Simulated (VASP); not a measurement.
# LiOs (Fm-3m) in VASP: relaxation of cell and atoms with r2SCAN

Aim: the relaxation of cell and atoms of LiOs with r2SCAN.

Everything below comes from runs of VASP 6.6.1. Logs are shortened: lines on timing, memory, paths and dates and some standing lists are left out, and cuts for length are marked.

## 1. The cell of the first run

The structure is cubic, space group Fm-3m (No. 225). The conventional cell has a = 4.561 Å, b = 4.561 Å, c = 4.561 Å, α = 90.00°, β = 90.00°, γ = 90.00°. Within 3.0 Å of Li (site symmetry m-3m) lie 6 Os at 2.28 Å. Within 3.0 Å of Os (site symmetry m-3m) lie 6 Li at 2.28 Å.

## 2. Relaxation of cell and atoms, r2SCAN

File POSCAR:

```
LiOs
1.0
    0.0000000000      2.2803269098      2.2803269098
    2.2803269098      0.0000000000      2.2803269098
    2.2803269098      2.2803269098      0.0000000000
Li Os
1 1
Direct
    0.0000000000      0.0000000000      0.0000000000
    0.5000000000      0.5000000000      0.5000000000
```

File INCAR.step1:

```
PREC = Accurate
ENCUT = 600
ISMEAR = 0
SIGMA = 0.1
LREAL = False
LASPH = True
NELM = 100
GGA = PE
ALGO = Normal
EDIFF = 1E-4
LWAVE = True
LCHARG = False
```

File INCAR.step2:

```
PREC = Accurate
ENCUT = 600
EDIFF = 1E-6
ISMEAR = 0
SIGMA = 0.1
LREAL = False
LASPH = True
NELM = 100
ALGO = Normal
ISIF = 3
LWAVE = False
LCHARG = False
METAGGA = R2SCAN
LMIXTAU = True
IBRION = 2
NSW = 100
EDIFFG = -0.01
ISTART = 1
```

File KPOINTS:

```
Automatic mesh
0
Gamma
  20 20 20
```

Potentials or basis: VASP PAW PBE potentials, release 64 (Li_sv, Os).

Started as:

```bash
> cat potpaw_PBE.64/Li_sv/POTCAR potpaw_PBE.64/Os/POTCAR > POTCAR
> cp INCAR.step1 INCAR
> mpirun -np 1 vasp_std > vasp.out
> cp INCAR.step2 INCAR
> mpirun -np 1 vasp_std > vasp.out
```

OUTCAR:

```text
PREC = Accurate
   ENCUT = 600
   EDIFF = 1E-6
   ISMEAR = 0
   LREAL = False
   LASPH = True
   NELM = 100
   ISIF = 3
   METAGGA = R2SCAN
   IBRION = 2
   NSW = 100
   EDIFFG = -0.01
   ISTART = 1

 ion  position               nearest neighbor table
   1  0.000  0.000  0.000-   2 2.28   2 2.28   2 2.28   2 2.28   2 2.28   2 2.28
   2  0.500  0.500  0.500-   1 2.28   1 2.28   1 2.28   1 2.28   1 2.28   1 2.28

  LATTYP: Found a face centered cubic cell.
 ALAT       =     4.5606538196

  Lattice vectors:

 A1 = (   0.0000000000,   2.2803269098,   2.2803269098)
 A2 = (   2.2803269098,   0.0000000000,   2.2803269098)
 A3 = (   2.2803269098,   2.2803269098,   0.0000000000)

Analysis of symmetry for initial positions (statically):
=====================================================================
 Subroutine PRICEL returns:
 Original cell was already a primitive cell.

 Routine SETGRP: Setting up the symmetry group for a
 face centered cubic supercell.

 Subroutine GETGRP returns: Found 48 space group operations
 (whereof 48 operations were pure point group operations)
 out of a pool of 48 trial point group operations.

The static configuration has the point symmetry O_h .

Analysis of symmetry for dynamics (positions and initial velocities):
=====================================================================
 Subroutine PRICEL returns:
 Original cell was already a primitive cell.

 Routine SETGRP: Setting up the symmetry group for a
 face centered cubic supercell.

 Subroutine GETGRP returns: Found 48 space group operations
 (whereof 48 operations were pure point group operations)
 out of a pool of 48 trial point group operations.

The dynamic configuration has the point symmetry O_h .

 Subroutine INISYM returns: Found 48 space group operations
 (whereof 48 operations are pure point group operations),
 and found     1 'primitive' translations

----------------------------------------------------------------------------------------

                                     Primitive cell

  volume of cell :      23.7149

  direct lattice vectors                    reciprocal lattice vectors
     0.000000000  2.280326910  2.280326910    -0.219266807  0.219266807  0.219266807
     2.280326910  0.000000000  2.280326910     0.219266807 -0.219266807  0.219266807
     2.280326910  2.280326910  0.000000000     0.219266807  0.219266807 -0.219266807

  length of vectors
     3.224869242  3.224869242  3.224869242     0.379781250  0.379781250  0.379781250

  position of ions in fractional coordinates (direct lattice)
     0.000000000  0.000000000  0.000000000
     0.500000000  0.500000000  0.500000000

  ion indices of the primitive-cell ions
   primitive index   ion index
                 1           1
                 2           2

----------------------------------------------------------------------------------------

 KPOINTS: Automatic mesh

Automatic generation of k-mesh.
 Grid dimensions read from file:
 generate k-points for:   20   20   20

 Generating k-lattice:

  Cartesian coordinates                     Fractional coordinates (reciprocal lattice)
    -0.010963340  0.010963340  0.010963340     0.050000000  0.000000000  0.000000000
     0.010963340 -0.010963340  0.010963340     0.000000000  0.050000000  0.000000000
     0.010963340  0.010963340 -0.010963340     0.000000000  0.000000000  0.050000000

  Length of vectors
     0.018989062  0.018989062  0.018989062

  Shift w.r.t. Gamma in fractional coordinates (k-lattice)
     0.000000000  0.000000000  0.000000000

 Subroutine IBZKPT returns following result:
 ===========================================

 Found    256 irreducible k-points:

 Following reciprocal coordinates:
            Coordinates               Weight
  0.000000  0.000000  0.000000      1.000000
  0.050000  0.000000  0.000000      8.000000
  0.100000  0.000000  0.000000      8.000000
  0.150000  0.000000  0.000000      8.000000
  0.200000  0.000000  0.000000      8.000000
  0.250000  0.000000  0.000000      8.000000
[... 16 lines left out ...]
 -0.400000  0.050000  0.000000     24.000000
 -0.350000  0.050000  0.000000     24.000000
 [... further k-points ...]
   k-points           NKPTS =    256   k-points in BZ     NKDIM =    256   number of bands    NBANDS=      9
   number of dos      NEDOS =    301   number of ions     NIONS =      2
   total plane-waves  NPLWV =  21952
   dimension x,y,z NGX =    28 NGY =   28 NGZ =   28
   dimension x,y,z NGXF=    56 NGYF=   56 NGZF=   56
   ions per type =               1   1
   NGX,Y,Z   is equivalent  to a cutoff of  14.43, 14.43, 14.43 a.u.
   NGXF,Y,Z  is equivalent  to a cutoff of  28.87, 28.87, 28.87 a.u.
 SYSTEM =  unknown system
   PREC   = accura    normal or accurate (medium, high low for compatibility)
   ISTART =      1    job   : 0-new  1-cont  2-samecut
   ICHARG =      0    charge: 1-file 2-atom 10-const
   ISPIN  =      1    spin polarized calculation?
   LNONCOLLINEAR =      F non collinear calculations
   LSORBIT =      F    spin-orbit coupling
   LASPH  =      T    aspherical Exc in radial PAW
   ENCUT  =  600.0 eV  44.10 Ry    6.64 a.u.   6.44  6.44  6.44*2*pi/ulx,y,z
   NELM   =    100;   NELMIN=  2; NELMDL=  0     # of ELM steps
   EDIFF  = 0.1E-05   stopping-criterion for ELM
   LREAL  =      F    real-space projection
   EDIFFG = -.1E-01   stopping-criterion for IOM
   NSW    =    100    number of steps for IOM
   IBRION =      2    ionic relax: 0-MD 1-quasi-New 2-CG
   NFREE  =      1    steps in history (QN), initial steepest desc. (CG)
   ISIF   =      3    stress and relaxation
   ISYM   =      2    0-nonsym 1-usesym 2-fastsym
   POTIM  = 0.5000    time-step for ionic-motion
   TEBEG  =    0.0;   TEEND  =   0.0 temperature during run
   PSTRESS=    0.0 pullay stress
   NELECT =      11.0000    total number of electrons
   NUPDOWN=      -1.0000    fix difference up-down
   EMIN   =  10.00;   EMAX   =-10.00  energy-range for DOS
   EFERMI =   0.00;   METHOD = LEGACY
   ISMEAR =     0;   SIGMA  =   0.10  broadening in eV -4-tet -1-fermi 0-gaus
   EFERMI_NEDOS =   21; number of points for ismear=-14 and -15
   IALGO  =     38    algorithm
   IMIX   =      4    mixing-type and parameters
     AMIX     =   0.40;   BMIX     =  1.00
     AMIX_MAG =   1.60;   BMIX_MAG =  1.00
  volume/ion in A,a.u.               =      11.86        80.02
  Fermi-wavevector in a.u.,A,eV,Ry     =   1.267259  2.394772 21.850203  1.605945
  Thomas-Fermi vector in A             =   2.400416
   LORBIT       =      0    0 simple, 1 ext, 2 COOP (PROOUT), +10 PAW based schemes
   METAGGA = R2SCAN    functional components
   LHFCALC =     F    Hartree Fock is set to
   AEXX    =    0.0000 exact exchange contribution
   IVDW    =     0    specifies the selected vdW correction
   LEPSILON=     F    determine dielectric tensor
   LRPA    =     F    only Hartree local field effects (RPA)
 conjugate gradient relaxation of ions
 non-spin polarized calculation
 Gauss-broadening in eV      SIGMA  =   0.10
  energy-cutoff  :      600.00
  volume of cell :       23.71
 maximum number of plane-waves:       817
 NGX is ok and might be reduce to    28

--------------------------------------- Ionic step        1  -------------------------------------------

 number of electron      11.0000002 magnetization

 Free energy of the ion-electron system (eV)
  ---------------------------------------------------
  ext. energy  EPLUGINS =         0.00000000
  ---------------------------------------------------
  free energy    TOTEN  =       -52.49266275 eV

  energy without entropy =      -52.48782574  energy(sigma->0) =      -52.49024424

------------------------ aborting loop because EDIFF is reached ----------------------------------------

  FORCE on cell =-STRESS in cart. coord.  units (eV):
  Direction    XX          YY          ZZ          XY          YZ          ZX
  --------------------------------------------------------------------------------------
  -------------------------------------------------------------------------------------
  Total        0.2100215      0.2100215      0.2100215      0.0000000     -0.0000000      0.0000000
  in kB       14.1890409     14.1890409     14.1890409      0.0000000     -0.0000000      0.0000000
  external PRESSURE =      14.1890409 kB  Pullay stress =       0.0000000 kB
[... 93 lines left out ...]
  energy  without entropy=      -52.4887840975  energy(sigma->0) =      -52.49127270

--------------------------------------- Ionic step        4  -------------------------------------------

 number of electron      11.0000001 magnetization

 Free energy of the ion-electron system (eV)
  ---------------------------------------------------
  ext. energy  EPLUGINS =         0.00000000
  ---------------------------------------------------
  free energy    TOTEN  =       -52.49375383 eV

  energy without entropy =      -52.48879101  energy(sigma->0) =      -52.49127242

 E-fermi :   5.6721     XC(G=0): -13.0955

 val. band max:        5.6694917956   @ k =   0.5000   0.4500   0.0500
 cond. band min:       5.6886746684   @ k =   0.4500   0.4000   0.0000
 fundamental gap:      0.0191828728
 Fermi energy:         5.6720886248

 k-point     1 :       0.0000    0.0000    0.0000
  band No.  band energies     occupation
      1     -40.4146      2.00000
      2      -1.8410      2.00000
      3       3.7098      2.00000
      4       3.7098      2.00000
      5       3.7098      2.00000
      6       4.7283      2.00000
      7       4.7283      2.00000
      8      17.0637      0.00000
      9      17.0637      0.00000
[... 265 lines left out ...]
 k-point    24 :      -0.3500    0.0500    0.0000
  band No.  band energies     occupation
      1     -40.3904      2.00000
      2      -0.1925      2.00000
      3       3.1495      2.00000
      4       3.1546      2.00000
      5       4.1894      2.00000
      6       5.6594      1.14202
      7       6.0667      0.00000
      8      11.5599      0.00000
      9      18.7888      0.00000

 [... further k-points ...]

------------------------ aborting loop because EDIFF is reached ----------------------------------------

  FORCE on cell =-STRESS in cart. coord.  units (eV):
  Direction    XX          YY          ZZ          XY          YZ          ZX
  --------------------------------------------------------------------------------------
  -------------------------------------------------------------------------------------
  Total        0.0001787      0.0001787      0.0001787      0.0000000      0.0000000     -0.0000000
  in kB        0.0119668      0.0119668      0.0119668      0.0000000      0.0000000     -0.0000000
  external PRESSURE =       0.0119668 kB  Pullay stress =       0.0000000 kB
[... 17 lines left out ...]
  FREE ENERGIE OF THE ION-ELECTRON SYSTEM (eV)
  ---------------------------------------------------
  free  energy   TOTEN  =       -52.4937538268 eV

  energy  without entropy=      -52.4887910131  energy(sigma->0) =      -52.49127242

 reached required accuracy - stopping structural energy minimisation
```

Run time: 7.9 min. Hardware: 1 thread of Intel Xeon 6975P-C (Granite Rapids), shared host; peak memory 0.24 GiB.

What came out:

```yaml
Free_energy: -52.4938 eV
Relaxed_volume: 11.97 Å³/atom
Relaxed_cell: a = 3.235 Å, b = 3.235 Å, c = 3.235 Å, α = 60.00°, β = 60.00°, γ = 60.00°
Space_group_after_relaxing_to_0.1_Å: Fm-3m (No. 225)
Energy_gained_by_relaxing: 0.5 meV/atom
Ionic_steps: 4
Pressure_after_relaxing: 0.0 GPa
Band_gap_on_the_k_mesh: zero (an odd number of electrons rules out a gap without spin polarisation)
```

Step by step:
| step | energy change (eV) | largest force (eV/Å) | pressure (GPa) | volume (Å³) |
| --- | --- | --- | --- | --- |
| 1 | 0.0000 | 0.0000 | 1.42 | 23.71 |
| 2 | -0.0008 | 0.0000 | -0.94 | 24.08 |
| 3 | -0.0011 | 0.0000 | -0.16 | 23.95 |
| 4 | -0.0011 | 0.0000 | 0.00 | 23.93 |

Final structure:
```
CELL_PARAMETERS angstrom
0.00000 2.28721 2.28721
2.28721 0.00000 2.28721
2.28721 2.28721 0.00000
ATOMIC_POSITIONS crystal
Li 0.00000 0.00000 0.00000
Os 0.50000 0.50000 0.50000
```

Levels at points of the mesh, in eV from the Fermi level:
```csv
k point,band 3,band 4,band 5,band 6,band 7,band 8
"(0.00, 0.00, 0.00)",-1.96,-1.96,-1.96,-0.94,-0.94,11.39
"(0.50, 0.00, 0.00)",-2.73,-2.73,0.40,0.60,0.60,3.14
"(0.50, 0.50, 0.00)",-3.68,-0.74,0.20,1.18,1.18,4.85
```

Caveat: the cutoff is under 1.25 times the usual one of these potentials, so pressure, stress and relaxed cells hold a basis-set (Pulay) error; the PAW data sets were made with another functional, which shifts forces and pressure a little; spin-orbit coupling is left out, which moves the levels of the heavy elements.
